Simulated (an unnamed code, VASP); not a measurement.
## Ti: VASP beside the unnamed code

The input POSCAR:

```
Ti
1.0
   -1.6820250000      1.6820250000      1.5589500000
    1.6820250000     -1.6820250000      1.5589500000
    1.6820250000      1.6820250000     -1.5589500000
Ti
1
Direct
    0.0000000000      0.0000000000      0.0000000000
```

The input INCAR.step1:

```
PREC = Accurate ; ENCUT = 520
ISMEAR = 0 ; SIGMA = 0.15
LREAL = F ; LASPH = T
NELM = 60 ; NBANDS = 12
GGA = PE ; ALGO = Normal
EDIFF = 1E-4 ; LWAVE = T
LCHARG = F
```

File INCAR.step2:

```
PREC = Accurate ; ENCUT = 520
EDIFF = 1E-7 ; ISMEAR = 0
SIGMA = 0.15 ; LREAL = F
LASPH = T ; NELM = 60
ALGO = Normal ; ISIF = 2
LWAVE = F ; LCHARG = T
METAGGA = R2SCAN ; LMIXTAU = T
LELF = T ; LVHAR = T
NBANDS = 12 ; ISTART = 1
```

File KPOINTS:

```
regular mesh
0
Gamma
  20 20 20
```

Input for the unnamed code:

```yaml
crystal:
  lattice:
    - [-1.682025, 1.682025, 1.55895]
    - [1.682025, -1.682025, 1.55895]
    - [1.682025, 1.682025, -1.55895]
  atoms:
    - { symbol: Ti, position: [0.0, 0.0, 0.0] }
basis:
  ecutwfc: 500
kpoints:
  mp_grid: { grid: [20, 20, 20] }
hamiltonian:
  xc: r2scan
scf:
  occupations: { method: gaussian, width: 0.15 }
output:
  forces: true
  stress: true
  eigenvalues: true
  write_density: true
  write_potential: true
  elf: true
  volumetric_format: npy
```

Change from the starting cell: strain +0.025 along x and y, -0.050 along z, atoms carried along.

Alike in both runs: task single point; functional r2SCAN; k mesh 20 × 20 × 20; occupations gaussian, width 0.15 eV; no spin polarisation.

|  | VASP | unnamed code |
| --- | --- | --- |
| version | VASP 6.6.1 | unnamed code |
| potentials or method | VASP PAW PBE potentials, release 64 (Ti_sv) | scalar-relativistic, plane waves, PAW |
| plane-wave cutoff (eV) | 520 | 500 |
| valence electrons in the cell | 12 | 12 |

|  | VASP | unnamed code | unnamed code less VASP |
| --- | --- | --- | --- |
| gap on the k mesh at the Fermi level (eV) | none | none | - |
| pressure (GPa) | -2.1 | -2.5 | -0.40 |
| traceless stress, the component that is largest in VASP (GPa) | -1.55 | -1.56 | -0.006 |

VASP's potentials were made for PBE, not for r2SCAN. A gap of «none» marks a metal or a gap that the smearing closes. The functional is the same, so the differences come from potentials, cutoffs and numerics.

Run times:

|  | VASP | unnamed code |
| --- | --- | --- |
| wall time | not given | 42 s |
| run on | 1 core | 1 thread |
| processor | AMD EPYC 7R43 (Zen 3) | Intel Xeon at 2.5 GHz (Skylake/Cascade Lake) |
| launch command | `mpirun -np 1 vasp_std > vasp.out` | `dft run input.yaml --threads 1 --pin off --max-ram 2560MiB --backend cpu --events-out ev --progress --plain --runs-dir out` |

Each run was timed once on a host shared with other jobs, which can slow it. A run may also have computed things that aren't shown. The unnamed code was a development build.
